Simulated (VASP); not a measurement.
A run of VASP 6.6.1 is set up as follows.

The input INCAR:

```
PREC = Accurate ; ENCUT = 600
EDIFF = 1E-6 ; ISMEAR = 0
SIGMA = 0.05 ; LREAL = F
LASPH = T ; NELM = 120
ALGO = Normal ; ISIF = 2
LWAVE = F ; LCHARG = T
GGA = PE ; LELF = T
LVHAR = T ; NBANDS = 15
GGA_COMPAT = F
```

KPOINTS

```
regular mesh
0
Gamma
  6 6 6
```

POSCAR

```
SiO2
1.0
    0.0000000000      2.2641691167      2.2641691167
    2.2641691167      0.0000000000      2.2641691167
    2.2641691167      2.2641691167      0.0000000000
Si O
1 2
Direct
    0.0000000000      0.0000000000      0.0000000000
    0.2500000000      0.2500000000      0.2500000000
    0.7500000000      0.7500000000      0.7500000000
```

Potentials or basis: VASP PAW PBE potentials, release 64 (Si, O).

The run is started by

```sh
$ cat potpaw_PBE.64/Si/POTCAR potpaw_PBE.64/O/POTCAR > POTCAR
$ mpirun -np 1 vasp_std > vasp.out
```

Task: Predict the pressure.

Result: 10.0 GPa.

Task: What does it give for the band gap on the k mesh?

Result: 2.06 eV.

Caveat: the cell stands under pressure; the structure was generated, so it needn't be the stable form of SiO2. A k mesh can miss the band edges.

Timing: the PBE single point behind this (3 atoms in its input) took 9.8 s of wall time on one MPI rank of Intel Xeon 8259CL. The host was shared, so the time is rough.
